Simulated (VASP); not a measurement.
# WC in VASP: single point with LDA

Aim: the single point of WC with LDA.

All numbers are computed with VASP 6.6.1; they aren't measurements. Logs are shortened: lines on timing, memory, paths and dates and some standing lists are left out, and cuts for length are marked.

**1. The cell of the first run**

The cell holds a slab with vacuum, 16 atoms: a = 5.678 Å, b = 5.577 Å, c = 15.098 Å, α = 90.00°, β = 90.00°, γ = 90.00°.

**2. Single point, LDA**

INCAR reads:

```
SYSTEM = WC
ALGO     = Normal         ! electronic algorithm
EDIFF    = 1E-6           ! SCF threshold, eV
ENCUT    = 1000           ! plane-wave cutoff, eV
GGA      = CA             ! functional
GGA_COMPAT= .False.      
ISIF     = 2              ! what is computed and relaxed
ISMEAR   = -1             ! smearing method
LASPH    = .True.         ! aspherical terms in the spheres
LCHARG   = .True.         ! write CHGCAR
LELF     = .True.         ! ELF
LREAL    = Auto         
LVHAR    = .True.       
LWAVE    = .False.        ! write WAVECAR
NBANDS   = 86             ! bands
NELM     = 120            ! most SCF steps
NELMDL   = -8           
PREC     = Accurate       ! precision mode
SIGMA    = 0.05           ! smearing width, eV
```

KPOINTS reads:

```
k-points
0
Gamma
  2 2 1
  0 0 0
```

POSCAR reads:

```
WC
1.0
    5.6779000000      0.0000000000      0.0000000000
    0.0000000000      5.5768400000      0.0000000000
    0.0000000000      0.0000000000     15.0976710000
W C
8 8
Direct
    0.0000000000      0.0000000000      0.0662354000
    0.2500000000      0.0000000000      0.2310477417
    0.0000000000      0.5000000000      0.0662354000
    0.2500000000      0.5000000000      0.2310477417
    0.5000000000      0.0000000000      0.0662354000
    0.7500000000      0.0000000000      0.2310477417
    0.5000000000      0.5000000000      0.0662354000
    0.7500000000      0.5000000000      0.2310477417
    0.0000000000      0.2500000000      0.1662472255
    0.2500000000      0.2500000000      0.3209600749
    0.0000000000      0.7500000000      0.1662472255
    0.2500000000      0.7500000000      0.3209600749
    0.5000000000      0.2500000000      0.1662472255
    0.7500000000      0.2500000000      0.3209600749
    0.5000000000      0.7500000000      0.1662472255
    0.7500000000      0.7500000000      0.3209600749
```

Potentials or basis: VASP PAW LDA potentials, release 64 (W_sv, C_h).

Command:

```
cat potpaw_LDA.64/W_sv/POTCAR potpaw_LDA.64/C_h/POTCAR > POTCAR
mpirun -np 1 vasp_std > vasp.out
```

OUTCAR:

```text
SYSTEM = WC
   EDIFF = 1E-6
   ENCUT = 1000
   GGA = CA
   ISIF = 2
   ISMEAR = -1
   LASPH = .True.
   LREAL = Auto
   NELM = 120
   NELMDL = -8
   PREC = Accurate

 ion  position               nearest neighbor table
   1  0.000  0.000  0.066-   9 2.06  11 2.06   3 2.79   3 2.79   5 2.84   5 2.84   2 2.86   6 2.86

   2  0.250  0.000  0.231-  10 1.95  12 1.95  11 2.22   9 2.22  13 2.22  15 2.22   4 2.79   4 2.79
                             6 2.84   6 2.84   5 2.86   1 2.86
   3  0.000  0.500  0.066-   9 2.06  11 2.06   1 2.79   1 2.79   7 2.84   7 2.84   4 2.86   8 2.86

   4  0.250  0.500  0.231-  10 1.95  12 1.95  11 2.22   9 2.22  13 2.22  15 2.22   2 2.79   2 2.79
                             8 2.84   8 2.84   7 2.86   3 2.86
   5  0.500  0.000  0.066-  13 2.06  15 2.06   7 2.79   7 2.79   1 2.84   1 2.84   6 2.86   2 2.86

   6  0.750  0.000  0.231-  14 1.95  16 1.95  13 2.22   9 2.22  15 2.22  11 2.22   8 2.79   8 2.79
                             2 2.84   2 2.84   5 2.86   1 2.86
   7  0.500  0.500  0.066-  13 2.06  15 2.06   5 2.79   5 2.79   3 2.84   3 2.84   4 2.86   8 2.86

   8  0.750  0.500  0.231-  14 1.95  16 1.95  13 2.22   9 2.22  15 2.22  11 2.22   6 2.79   6 2.79
                             4 2.84   4 2.84   3 2.86   7 2.86
   9  0.000  0.250  0.166-   1 2.06   3 2.06   2 2.22   4 2.22   6 2.22   8 2.22
  10  0.250  0.250  0.321-   2 1.95   4 1.95
  11  0.000  0.750  0.166-   1 2.06   3 2.06   2 2.22   4 2.22   6 2.22   8 2.22
  12  0.250  0.750  0.321-   2 1.95   4 1.95
  13  0.500  0.250  0.166-   5 2.06   7 2.06   2 2.22   6 2.22   4 2.22   8 2.22
  14  0.750  0.250  0.321-   6 1.95   8 1.95
  15  0.500  0.750  0.166-   5 2.06   7 2.06   2 2.22   6 2.22   4 2.22   8 2.22
  16  0.750  0.750  0.321-   6 1.95   8 1.95

  LATTYP: Found a simple orthorhombic cell.
 ALAT       =     5.5768400000
 B/A-ratio  =     1.0181213734
 C/A-ratio  =     2.7072089212

  Lattice vectors:

 A1 = (   0.0000000000,  -5.5768400000,   0.0000000000)
 A2 = (   5.6779000000,   0.0000000000,   0.0000000000)
 A3 = (   0.0000000000,   0.0000000000,  15.0976710000)

Analysis of symmetry for initial positions (statically):
=====================================================================
 Subroutine PRICEL returns following result:

  LATTYP: Found a simple orthorhombic cell.
 ALAT       =     2.7884200000
 B/A-ratio  =     1.0181213734
 C/A-ratio  =     5.4144178424

  Lattice vectors:

 A1 = (   0.0000000000,  -2.7884200000,   0.0000000000)
 A2 = (   2.8389500000,   0.0000000000,   0.0000000000)
 A3 = (   0.0000000000,   0.0000000000,  15.0976710000)

   4 primitive cells build up your supercell.

 Routine SETGRP: Setting up the symmetry group for a
 simple orthorhombic supercell.

 Subroutine GETGRP returns: Found  4 space group operations
 (whereof  4 operations were pure point group operations)
 out of a pool of  8 trial point group operations.

The static configuration has the point symmetry C_2v.

Analysis of symmetry for dynamics (positions and initial velocities):
=====================================================================
 Subroutine PRICEL returns following result:

  LATTYP: Found a simple orthorhombic cell.
 ALAT       =     2.7884200000
 B/A-ratio  =     1.0181213734
 C/A-ratio  =     5.4144178424

  Lattice vectors:

 A1 = (   0.0000000000,  -2.7884200000,   0.0000000000)
 A2 = (   2.8389500000,   0.0000000000,   0.0000000000)
 A3 = (   0.0000000000,   0.0000000000,  15.0976710000)

   4 primitive cells build up your supercell.

 Routine SETGRP: Setting up the symmetry group for a
 simple orthorhombic supercell.

 Subroutine GETGRP returns: Found  4 space group operations
 (whereof  4 operations were pure point group operations)
 out of a pool of  8 trial point group operations.

The dynamic configuration has the point symmetry C_2v.

 Subroutine INISYM returns: Found  4 space group operations
 (whereof  4 operations are pure point group operations),
 and found     4 'primitive' translations

----------------------------------------------------------------------------------------

                                     Primitive cell

  volume of cell :     119.5160

  direct lattice vectors                    reciprocal lattice vectors
     0.000000000 -2.788420000  0.000000000     0.000000000 -0.358626032  0.000000000
     2.838950000  0.000000000  0.000000000     0.352242907  0.000000000  0.000000000
     0.000000000  0.000000000 15.097671000     0.000000000  0.000000000  0.066235382

  length of vectors
     2.788420000  2.838950000 15.097671000     0.358626032  0.352242907  0.066235382

  position of ions in fractional coordinates (direct lattice)
     0.000000000  0.000000000  0.066235400
     0.000000000  0.500000000  0.231047742
     0.500000000  0.000000000  0.166247226
     0.500000000  0.500000000  0.320960075

  ion indices of the primitive-cell ions
   primitive index   ion index
                 1           1
                 2           2
                 3           9
                 4          10

----------------------------------------------------------------------------------------

 KPOINTS: k-points

Automatic generation of k-mesh.
 Grid dimensions read from file:
 generate k-points for:    2    2    1

 Generating k-lattice:

  Cartesian coordinates                     Fractional coordinates (reciprocal lattice)
     0.088060727  0.000000000  0.000000000     0.500000000  0.000000000  0.000000000
     0.000000000  0.089656508  0.000000000     0.000000000  0.500000000  0.000000000
     0.000000000  0.000000000  0.066235382     0.000000000  0.000000000  1.000000000

  Length of vectors
     0.088060727  0.089656508  0.066235382

  Shift w.r.t. Gamma in fractional coordinates (k-lattice)
     0.000000000  0.000000000  0.000000000

 Subroutine IBZKPT returns following result:
 ===========================================

 Found      4 irreducible k-points:

 Following reciprocal coordinates:
            Coordinates               Weight
  0.000000  0.000000  0.000000      1.000000
  0.500000  0.000000  0.000000      1.000000
  0.000000  0.500000  0.000000      1.000000
  0.500000  0.500000  0.000000      1.000000
   k-points           NKPTS =      4   k-points in BZ     NKDIM =      4   number of bands    NBANDS=     86
   number of dos      NEDOS =    301   number of ions     NIONS =     16
   total plane-waves  NPLWV = 576000
   dimension x,y,z NGX =    60 NGY =   60 NGZ =  160
   dimension x,y,z NGXF=   120 NGYF=  120 NGZF=  320
   ions per type =               8   8
   NGX,Y,Z   is equivalent  to a cutoff of  17.57, 17.89, 17.62 a.u.
   NGXF,Y,Z  is equivalent  to a cutoff of  35.14, 35.77, 35.24 a.u.
 SYSTEM =  WC
   PREC   = accura    normal or accurate (medium, high low for compatibility)
   ISTART =      0    job   : 0-new  1-cont  2-samecut
   ICHARG =      2    charge: 1-file 2-atom 10-const
   ISPIN  =      1    spin polarized calculation?
   LNONCOLLINEAR =      F non collinear calculations
   LSORBIT =      F    spin-orbit coupling
   LASPH  =      T    aspherical Exc in radial PAW
   ENCUT  = 1000.0 eV  73.50 Ry    8.57 a.u.  14.64 14.38 38.93*2*pi/ulx,y,z
   NELM   =    120;   NELMIN=  2; NELMDL= -8     # of ELM steps
   EDIFF  = 0.1E-05   stopping-criterion for ELM
   LREAL  =      T    real-space projection
   EDIFFG = 0.1E-04   stopping-criterion for IOM
   NSW    =      0    number of steps for IOM
   IBRION =     -1    ionic relax: 0-MD 1-quasi-New 2-CG
   NFREE  =      0    steps in history (QN), initial steepest desc. (CG)
   ISIF   =      2    stress and relaxation
   ISYM   =      2    0-nonsym 1-usesym 2-fastsym
   POTIM  = 0.5000    time-step for ionic-motion
   TEBEG  =    0.0;   TEEND  =   0.0 temperature during run
   PSTRESS=    0.0 pullay stress
   NELECT =     144.0000    total number of electrons
   NUPDOWN=      -1.0000    fix difference up-down
   EMIN   =  10.00;   EMAX   =-10.00  energy-range for DOS
   EFERMI =   0.00;   METHOD = LEGACY
   ISMEAR =    -1;   SIGMA  =   0.05  broadening in eV -4-tet -1-fermi 0-gaus
   EFERMI_NEDOS =   21; number of points for ismear=-14 and -15
   IALGO  =     38    algorithm
   IMIX   =      4    mixing-type and parameters
     AMIX     =   0.40;   BMIX     =  1.00
     AMIX_MAG =   1.60;   BMIX_MAG =  1.00
  volume/ion in A,a.u.               =      29.88       201.63
  Fermi-wavevector in a.u.,A,eV,Ry     =   1.097405  2.073795 16.385473  1.204298
  Thomas-Fermi vector in A             =   2.233765
   LORBIT       =      0    0 simple, 1 ext, 2 COOP (PROOUT), +10 PAW based schemes
   GGA     = CA    functional components
   LHFCALC =     F    Hartree Fock is set to
   AEXX    =    0.0000 exact exchange contribution
   IVDW    =     0    specifies the selected vdW correction
   LEPSILON=     F    determine dielectric tensor
   LRPA    =     F    only Hartree local field effects (RPA)
 non-spin polarized calculation
  energy-cutoff  :     1000.00
  volume of cell :      478.06
 maximum number of plane-waves:     34393
 NGX is ok and might be reduce to    60

 number of electron     144.0000002 magnetization

 Free energy of the ion-electron system (eV)
  ---------------------------------------------------
  ext. energy  EPLUGINS =         0.00000000
  ---------------------------------------------------
  free energy    TOTEN  =      -166.91092077 eV

  energy without entropy =     -166.77958818  energy(sigma->0) =     -166.84525448

 E-fermi :   0.4388     XC(G=0):  -6.3164

 val. band max:        0.4138534148   @ k =   0.0000   0.5000   0.0000
 cond. band min:       0.4662053907   @ k =   0.0000   0.0000   0.0000
 fundamental gap:      0.0523519759
 Fermi energy:         0.4387716949

 k-point     1 :       0.0000    0.0000    0.0000
  band No.  band energies     occupation
      1     -73.1814      2.00000
      2     -73.1418      2.00000
      3     -73.1312      2.00000
      4     -73.0924      2.00000
      5     -72.9331      2.00000
      6     -72.8928      2.00000
[... 76 lines left out ...]
     83       3.1477      0.00000
     84       3.2713      0.00000

 k-point     2 :       0.5000    0.0000    0.0000
  band No.  band energies     occupation
      1     -73.1616      2.00000
      2     -73.1616      2.00000
      3     -73.1118      2.00000
      4     -73.1118      2.00000
      5     -72.9130      2.00000
      6     -72.9130      2.00000
[... 76 lines left out ...]
     83       2.3571      0.00000
     84       2.3571      0.00000

 k-point     3 :       0.0000    0.5000    0.0000
  band No.  band energies     occupation
      1     -73.1564      2.00000
      2     -73.1564      2.00000
      3     -73.1171      2.00000
      4     -73.1171      2.00000
      5     -72.9055      2.00000
      6     -72.9055      2.00000
[... 76 lines left out ...]
     83       2.8328      0.00000
     84       2.8328      0.00000

 k-point     4 :       0.5000    0.5000    0.0000
  band No.  band energies     occupation
      1     -73.1368      2.00000
      2     -73.1368      2.00000
      3     -73.1368      2.00000
      4     -73.1368      2.00000
      5     -72.8856      2.00000
      6     -72.8856      2.00000
[... 76 lines left out ...]
     83       1.5231      0.00000
     84       1.5231      0.00000
 [bands above 84 left out]

------------------------ aborting loop because EDIFF is reached ----------------------------------------

  FORCE on cell =-STRESS in cart. coord.  units (eV):
  Direction    XX          YY          ZZ          XY          YZ          ZX
  --------------------------------------------------------------------------------------
  -------------------------------------------------------------------------------------
  Total       -0.6415469     13.6218485      2.2203588      0.0000000      0.0000000      0.0000000
  in kB       -2.1500725     45.6520985      7.4412838      0.0000000      0.0000000      0.0000000
  external PRESSURE =      16.9811033 kB  Pullay stress =       0.0000000 kB

 VOLUME and BASIS-vectors are now :
 -----------------------------------------------------------------------------
  energy-cutoff  :     1000.00
  volume of cell :      478.06
      direct lattice vectors                 reciprocal lattice vectors
     5.677900000  0.000000000  0.000000000     0.176121453  0.000000000  0.000000000
     0.000000000  5.576840000  0.000000000     0.000000000  0.179313016  0.000000000
     0.000000000  0.000000000 15.097671000     0.000000000  0.000000000  0.066235382

 POSITION                                       TOTAL-FORCE (eV/Angst)
 -----------------------------------------------------------------------------------
      0.00000      0.00000      1.00000        -0.000000      0.000000     -0.169710
      1.41948      0.00000      3.48828        -0.000000     -0.000000     -0.014779
      0.00000      2.78842      1.00000        -0.000000     -0.000000     -0.169710
      1.41948      2.78842      3.48828        -0.000000     -0.000000     -0.014779
      2.83895      0.00000      1.00000         0.000000      0.000000     -0.169710
      4.25842      0.00000      3.48828         0.000000     -0.000000     -0.014779
[... 8 lines left out ...]
      2.83895      4.18263      2.50995        -0.000000      0.000000      0.035836
      4.25842      4.18263      4.84575        -0.000000     -0.000000      0.148653
 -----------------------------------------------------------------------------------
    total drift:                                0.000000      0.000000      0.026336

  FREE ENERGIE OF THE ION-ELECTRON SYSTEM (eV)
  ---------------------------------------------------
  free  energy   TOTEN  =      -166.9109207749 eV

  energy  without entropy=     -166.7795881843  energy(sigma->0) =     -166.84525448
```

It took 13 min on 1 thread of Intel Xeon 6975P-C (Granite Rapids), shared host; peak memory 0.87 GiB.

Results:

```
Free energy            : -166.9109 eV
Largest force          : 0.170 eV/Å
Band gap on the k mesh : zero (bands 72 and 73 overlap by 0.21 eV)
```

Forces on the atoms (eV/Å):
```
W    0.000  0.000 -0.170
W    0.000  0.000 -0.015
W    0.000  0.000 -0.170
W    0.000  0.000 -0.015
W    0.000  0.000 -0.170
W    0.000  0.000 -0.015
W    0.000  0.000 -0.170
W    0.000  0.000 -0.015
C    0.000  0.000  0.036
C    0.000  0.000  0.149
C    0.000  0.000  0.036
C    0.000  0.000  0.149
C    0.000  0.000  0.036
C    0.000  0.000  0.149
C    0.000  0.000  0.036
C    0.000  0.000  0.149
```

Caveat: the k points lie up to 0.56 Å⁻¹ apart; there is no dipole correction, which matters where the two faces differ; spin-orbit coupling is left out, which moves the levels of the heavy elements.

The gap in the log of VASP goes by the Fermi energy; the results here count the filled bands.